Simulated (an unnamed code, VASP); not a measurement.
# One calculation of Mn2AlS2, two programs

```
Mn Al S
1.0
     3.39200    0.00000    0.00000
     1.69600   -6.41545    0.00000
     0.00000    0.00000   -3.36317
Mn Al S
2 1 2
Direct
  0.14491 0.71018 0.00000
  0.85509 0.28982 0.00000
  0.50000 0.00000 0.50000
  0.29370 0.41260 0.50000
  0.70630 0.58740 0.50000
```

Alike in both runs: task single point; functional r2SCAN; k mesh 8 × 8 × 8; no spin polarisation.

|  | VASP | unnamed code |
| --- | --- | --- |
| version | VASP 6.6.1 | unnamed code |
| potentials or method | VASP PAW PBE potentials, release 64 (Mn_pv, Al, S), cutoff 550 eV | PAW plane waves |
| occupations | fermi-dirac, width 0.1 eV | fermi-dirac |
| valence electrons in the cell | 41 | 45 |

The unnamed code gave:

| Item | Value |
| --- | --- |
| pressure (GPa) | -2.7 |
| traceless stress, the component that is largest in VASP (GPa) | -21.12 |
| rms of the force components (eV/Å) | 2.144 |

Problem. Which values does VASP return?

Solution. Pressure (GPa): -2.8; traceless stress, the component that is largest in VASP (GPa): -20.94; rms of the force components (eV/Å): 2.121.

VASP's potentials were made for PBE, not for r2SCAN. Atom by atom the forces differ by 0.027 eV/Å (rms over components). VASP's potentials hold 41 valence electrons a cell and the unnamed code's 45, so a difference there can come from the potentials and not from the codes.
